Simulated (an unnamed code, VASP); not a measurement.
# Two plane-wave programs on C

File INCAR:

```
SYSTEM = C
PREC = Accurate
ENCUT = 520
EDIFF = 1E-7
ISMEAR = 0
SIGMA = 0.05
LREAL = Auto
LASPH = .True.
NELM = 100
ALGO = Normal
ISIF = 2
LWAVE = .False.
LCHARG = .False.
GGA = PE
NBANDS = 43
```

The input KPOINTS:

```
Automatic mesh
0
Gamma
  6 6 6
  0 0 0
```

The input POSCAR:

```
C
1.0
    3.5715485858      0.0000000000     -3.5715485858
    0.0000000000      3.5715485858     -3.5715485858
    3.5715485858      3.5715485858      0.0000000000
C
15
Direct
    0.2500000000      0.2500000000      0.2500000000
    0.2500000000      0.7500000000      0.7500000000
    0.2500000000      0.7500000000      0.2500000000
    0.7500000000      0.2500000000      0.7500000000
    0.7500000000      0.2500000000      0.2500000000
    0.7500000000      0.7500000000      0.7500000000
    0.7500000000      0.7500000000      0.2500000000
    0.1250000000      0.1250000000      0.1250000000
    0.1250000000      0.1250000000      0.6250000000
    0.1250000000      0.6250000000      0.1250000000
    0.1006180119      0.5781250000      0.6606284940
    0.6250000000      0.1250000000      0.1250000000
    0.6250000000      0.1250000000      0.6250000000
    0.6250000000      0.6250000000      0.1250000000
    0.6250000000      0.6250000000      0.6250000000
```

Input for the unnamed code:

```yaml
crystal:
  lattice:
    - [3.5715485858, 0.0, -3.5715485858]
    - [0.0, 3.5715485858, -3.5715485858]
    - [3.5715485858, 3.5715485858, 0.0]
  atoms:
    - { symbol: C, position: [0.25, 0.25, 0.25] }
    - { symbol: C, position: [0.25, 0.75, 0.75] }
    - { symbol: C, position: [0.25, 0.75, 0.25] }
    - { symbol: C, position: [0.75, 0.25, 0.75] }
    - { symbol: C, position: [0.75, 0.25, 0.25] }
    - { symbol: C, position: [0.75, 0.75, 0.75] }
    - { symbol: C, position: [0.75, 0.75, 0.25] }
    - { symbol: C, position: [0.125, 0.125, 0.125] }
    - { symbol: C, position: [0.125, 0.125, 0.625] }
    - { symbol: C, position: [0.125, 0.625, 0.125] }
    - { symbol: C, position: [0.1006180119, 0.578125, 0.660628494] }
    - { symbol: C, position: [0.625, 0.125, 0.125] }
    - { symbol: C, position: [0.625, 0.125, 0.625] }
    - { symbol: C, position: [0.625, 0.625, 0.125] }
    - { symbol: C, position: [0.625, 0.625, 0.625] }
basis:
  ecutwfc: 420
kpoints:
  mp_grid: { grid: [6, 6, 6] }
hamiltonian:
  xc: pbe
  pseudopotentials: { kind: paw, paw: { folder: soft_1 } }
scf:
  occupations: { method: gaussian, width: 0.05 }
output:
  forces: true
  stress: true
  eigenvalues: true
  write_density: true
  write_potential: true
  elf: true
  volumetric_format: npy
```

Change from the starting cell: C vacancy; atom 11 moved 0.125 of the way to it and +0.175 Å across, host rigid.

Alike in both runs: task single point; functional PBE; k mesh 6 × 6 × 6; occupations gaussian, width 0.05 eV; no spin polarisation.

|  | VASP | unnamed code |
| --- | --- | --- |
| version | VASP 6.6.1 | unnamed code |
| potentials or method | VASP PAW PBE potentials, release 64 (C) | scalar-relativistic, plane waves, PAW |
| plane-wave cutoff (eV) | 520 | 420 |
| valence electrons in the cell | 60 | 60 |

VASP gave:

| Item | Value |
| --- | --- |
| gap on the k mesh at the Fermi level (eV) | none |
| pressure (GPa) | -6.2 |
| traceless stress, the component that is largest in VASP (GPa) | -6.01 |
| rms of the force components (eV/Å) | 1.495 |

Task: Estimate the unnamed code's values.

Result: gap on the k mesh at the Fermi level (eV): none; pressure (GPa): -7.1; traceless stress, the component that is largest in VASP (GPa): -5.99; rms of the force components (eV/Å): 1.497.

Atom by atom the forces differ by 0.011 eV/Å (rms over components). A gap of «none» marks a metal or a gap that the smearing closes. The functional is the same, so the differences come from potentials, cutoffs and numerics.

How long it took:

- unnamed code: 6.8 s of wall time on 4 threads of an Intel Xeon Platinum 8488C (Sapphire Rapids), started by `dft run input.yaml --threads 4 --pin off --max-ram 8192MiB --backend cpu --events-out ev --progress --plain --runs-dir out`.

Each run was timed once on a shared host, so it is rough. A run may also have computed things that aren't shown. The unnamed code was a development build. These times show the scale of the cost.
